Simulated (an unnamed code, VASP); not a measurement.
This is a calculation of KReSe2 for VASP 6.6.1.

INCAR

```
PREC = Accurate
ENCUT = 520
EDIFF = 1E-7
ISMEAR = -1
SIGMA = 0.05
LREAL = F
LASPH = T
NELM = 100
ALGO = Normal
ISIF = 2
LWAVE = F
LCHARG = F
GGA = PE
NBANDS = 22
```

File KPOINTS:

```
Automatic mesh
0
Gamma
  8 8 8
```

Contents of POSCAR:

```
KReSe2
1.0
    2.0034624279      1.1566995729      7.2733331246
   -2.0034624279      1.1566995729      7.2733331246
    0.0000000000     -2.3133991458      7.2733331246
K Re Se
1 1 2
Direct
    0.5000000000      0.5000000000      0.5000000000
    0.0000000000      0.0000000000      0.0000000000
    0.2667000000      0.2667000000      0.2667000000
    0.7333000000      0.7333000000      0.7333000000
```

Potentials or basis: VASP PAW PBE potentials, release 64 (K_sv, Re, Se).

Launch:

```console
$ cat potpaw_PBE.64/K_sv/POTCAR potpaw_PBE.64/Re/POTCAR potpaw_PBE.64/Se/POTCAR > POTCAR
$ mpirun -np 1 vasp_std > vasp.out
```

**Question.** Set up the same calculation for the unnamed code. Potentials there: unnamed-code PAW.

**Answer.** As run (the cutoff follows the program's own potentials):

The input input.yaml:

```yaml
crystal:
  lattice:
    - [2.0034624279, 1.1566995729, 7.2733331246]
    - [-2.0034624279, 1.1566995729, 7.2733331246]
    - [0.0, -2.3133991458, 7.2733331246]
  atoms:
    - { symbol: K, position: [0.5, 0.5, 0.5] }
    - { symbol: Re, position: [0.0, 0.0, 0.0] }
    - { symbol: Se, position: [0.2667, 0.2667, 0.2667] }
    - { symbol: Se, position: [0.7333, 0.7333, 0.7333] }
hamiltonian:
  xc: pbe
  pseudopotentials: { kind: paw }
kpoints:
  mp_grid: { grid: [8, 8, 8] }
scf:
  occupations: { method: fermi_dirac, width: 0.05 }
output:
  forces: true
  stress: true
  eigenvalues: true
```

Potentials or basis: unnamed-code PAW.

Command:

```bash
$ dft run input.yaml --threads 2 --pin off --max-ram 5120MiB --backend cpu --events-out ev --progress --plain --runs-dir out
```

Both were run:

|  | VASP | unnamed code | unnamed code less VASP |
| --- | --- | --- | --- |
| gap on the k mesh at the Fermi level (eV) | none | none | - |
| pressure (GPa) | -7.8 | -7.8 | -0.04 |
| traceless stress, the component that is largest in VASP (GPa) | 0.16 | 0.16 | -0.003 |
| rms of the force components (eV/Å) | 0.839 | 0.833 | -0.0060 |

Atom by atom the forces differ by 0.006 eV/Å (rms over components). A gap of «none» marks a metal or a gap that the smearing closes. With one functional, cell and mesh, what is left measures potentials, basis and numerics. VASP's potentials hold 28 valence electrons a cell and the unnamed code's 56, so a difference there can come from the potentials and not from the codes.

Neither program's run includes spin-orbit coupling.

Run times:

|  | VASP | unnamed code |
| --- | --- | --- |
| wall time | not given | 6.3 s |
| run on | 1 core | 2 threads |
| processor | Intel Xeon 8259CL | Arm Neoverse V2 |
| launch command | `mpirun -np 1 vasp_std > vasp.out` | `dft run input.yaml --threads 2 --pin off --max-ram 5120MiB --backend cpu --events-out ev --progress --plain --runs-dir out` |

Each run was timed once on a host shared with other jobs, which can slow it. A time includes anything else that the run computed. The unnamed code was a development build.
